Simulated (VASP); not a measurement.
Ca7F16 (a cell with a defect), 23 atoms in the cell. The cell holds a defect, 23 atoms: a = 7.465 Å, b = 7.465 Å, c = 7.465 Å, α = 60.00°, β = 60.00°, γ = 60.00°. 

| Item | Value |
| --- | --- |
| Program | VASP 6.6.1 |
| Task | single point |
| Functional | PBE |
| Potentials or basis | VASP PAW PBE potentials, release 64 (Ca_sv, F) |
| Cutoff | 520 eV |
| k mesh | 2 × 2 × 2 |
| Occupations | gaussian, width 0.05 eV |
| Spin | collinear spin |
| Starting moments | [0.0, 0.0, 0.0, 1.0, 0.0, 0.0, 0.0, 0.0, 0.0, 0.0, 0.0, 0.0, 0.0, 0.0, 0.0, 0.0, 0.0, 0.0, 0.0, 0.0, 0.0, 0.0, 0.0] μB |
| Dipole correction | no |
| Charge | 1 |
| Further INCAR settings | ALGO = Normal; EDIFF = 1e-06; NBANDS = 112; NELECT = 181.0 |

Potentials or basis: VASP PAW PBE potentials, release 64 (Ca_sv, F).

Launch:

```sh
$ cat potpaw_PBE.64/Ca_sv/POTCAR potpaw_PBE.64/F/POTCAR > POTCAR
$ mpirun -np 1 vasp_std > vasp.out
```

Hardware: 1 thread of Intel(R) Xeon(R) Platinum 8259CL CPU @ 2.50GHz (Skylake/Cascade Lake), with other jobs on the host.

Q: How long does it take, and how much memory?

A: Run time: 34 min on 1 thread of Intel(R) Xeon(R) Platinum 8259CL CPU @ 2.50GHz (Skylake/Cascade Lake), with other jobs on the host, peak memory 0.77 GiB. Counts: scf iterations 36, k points 8.
